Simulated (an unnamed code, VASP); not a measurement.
Mo30Ru: VASP beside the unnamed code

```
Mo Ru
1.0
     0.00000    6.32262    6.32262
     6.32262    0.00000    6.32262
     6.32262    6.32262    0.00000
Mo Ru
30 1
Direct
  0.99813 0.99947 0.99964
  0.12468 0.12607 0.12607
  0.24612 0.24747 0.24763
  0.99849 0.99985 0.50175
  0.12308 0.12443 0.62657
  0.25033 0.25171 0.75149
  0.37913 0.38047 0.86272
  0.99846 0.50174 0.99992
  0.12306 0.62636 0.12456
  0.25038 0.75131 0.25180
  0.37911 0.86253 0.38063
  0.99748 0.50033 0.50041
  0.13301 0.62183 0.62197
  0.24981 0.74889 0.74897
  0.37020 0.87797 0.87813
  0.50034 0.99984 0.99992
  0.62500 0.12444 0.12458
  0.74997 0.25175 0.25179
  0.86120 0.38047 0.38064
  0.49896 0.99885 0.50041
  0.62047 0.13438 0.62195
  0.74753 0.25117 0.74896
  0.87661 0.37158 0.87810
  0.49895 0.50031 0.99892
  0.62054 0.62188 0.13440
  0.74753 0.74890 0.25127
  0.87669 0.87803 0.37160
  0.62718 0.62856 0.62853
  0.75049 0.75186 0.75189
  0.87429 0.87566 0.87577
  0.36942 0.37078 0.37091
```

Alike in both runs: functional PBE; k mesh 1 × 1 × 1; occupations methfessel-paxton of order 1, width 0.1 eV; no spin polarisation.

The unnamed code relaxed the structure, and its values are those at the end. VASP's run is a single point on that final structure, the one shown.

```csv
,VASP,unnamed code
version,VASP 6.6.1,unnamed code
potentials or method,"VASP PAW PBE potentials, release 64 (Mo_sv, Ru_pv), cutoff 400 eV",plane-wave PAW DFT
valence electrons in the cell,434,436
```

|  | VASP | unnamed code | unnamed code less VASP |
| --- | --- | --- | --- |
| rms of the force components (eV/Å) | 0.005 | 0.003 | -0.0017 |

VASP's potentials hold 434 valence electrons a cell and the unnamed code's 436, so a difference there can come from the potentials and not from the codes. The unnamed code's warnings: smearing energy in gap.

Cost of the runs:

- unnamed code: 8.2 s of wall time on 8 threads of an Intel Xeon 6975P-C (Granite Rapids), started by `dft run input.yaml --threads 8 --pin off --max-ram 18841MiB --backend cpu --events-out ev --progress --plain --runs-dir out`.

Each run was timed once on a host shared with other jobs, which can slow it. The unnamed code's time covers its whole relaxation, of 10 steps. The unnamed code was a development build. These times show the scale of the cost.
